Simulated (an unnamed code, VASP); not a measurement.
**MgO: VASP beside the unnamed code**

The input INCAR:

```
ALGO = Normal ; DIPOL = 0.5 0.5 0.500
EDIFF = 1E-6 ; ENCUT = 520
GGA = CA ; GGA_COMPAT = False
IDIPOL = 3 ; ISIF = 2
ISMEAR = 0 ; LASPH = True
LCHARG = True ; LDIPOL = True
LELF = True ; LREAL = False
LVACPOTAV = True ; LVHAR = True
LWAVE = False ; NBANDS = 11
NELM = 120 ; NELMDL = -8
PREC = Accurate ; SIGMA = 0.02
```

KPOINTS

```
k-points
0
Gamma
  9 9 1
```

File POSCAR:

```
MgO
1.0
    3.3330000000      0.0000000000      0.0000000000
   -1.6665000000      2.8864626708      0.0000000000
    0.0000000000      0.0000000000     28.0000000000
Mg O
1 1
Direct
    0.3333333333      0.6666666667      0.5127500000
    0.6666666667      0.3333333333      0.4872500000
```

Input for the unnamed code:

```yaml
crystal:
  lattice:
    - [3.333, 0.0, 0.0]
    - [-1.6665, 2.8864626708, 0.0]
    - [0.0, 0.0, 28.0]
  atoms:
    - { symbol: Mg, position: [0.3333333333, 0.6666666667, 0.51275] }
    - { symbol: O, position: [0.6666666667, 0.3333333333, 0.48725] }
  periodic: [true, true, false]
basis:
  ecutwfc: 420
kpoints:
  mp_grid: { grid: [9, 9, 1] }
hamiltonian:
  xc: lda
  pseudopotentials: { kind: paw, paw: { folder: soft_1 } }
scf:
  occupations: { method: gaussian, width: 0.02 }
output:
  forces: true
  stress: true
  eigenvalues: true
```

Alike in both runs: task single point; functional LDA; k mesh 9 × 9 × 1; occupations gaussian, width 0.02 eV; no spin polarisation.

```csv
,VASP,unnamed code
version,VASP 6.6.1,unnamed code
potentials or method,"VASP PAW LDA potentials, release 64 (Mg, O)","scalar-relativistic, plane waves, PAW"
plane-wave cutoff (eV),520,420
valence electrons in the cell,8,16
```

VASP gave:

* gap on the k mesh at the Fermi level (eV): 1.17
* least direct gap on the mesh (eV): 1.17
* rms of the force components (eV/Å): 2.162

Which values does the unnamed code return?

gap on the k mesh at the Fermi level (eV): 1.18; least direct gap on the mesh (eV): 1.18; rms of the force components (eV/Å): 2.138.

The unnamed code warns that its potentials were made for another functional, while VASP's fit it. LDA's correlation is that of Perdew and Zunger in VASP and of Perdew and Wang (1992) in the unnamed code. Atom by atom the forces differ by 0.024 eV/Å (rms over components). VASP's potentials hold 8 valence electrons a cell and the unnamed code's 16, so a difference there can come from the potentials and not from the codes.

Run times:

|  | VASP | unnamed code |
| --- | --- | --- |
| wall time | not given | 4.2 s |
| run on | 1 core | 1 thread |
| processor | Intel Xeon Platinum 8259CL (Skylake/Cascade Lake) | Intel Xeon Platinum 8488C (Sapphire Rapids) |
| launch command | `mpirun -np 1 vasp_std > vasp.out` | `dft run input.yaml --threads 1 --pin off --max-ram 3072MiB --backend cpu --events-out ev --progress --plain --runs-dir out` |

Each time is that of a single run on a host shared with other jobs, which can slow it. A time includes anything else that the run computed. The unnamed code was a development build.
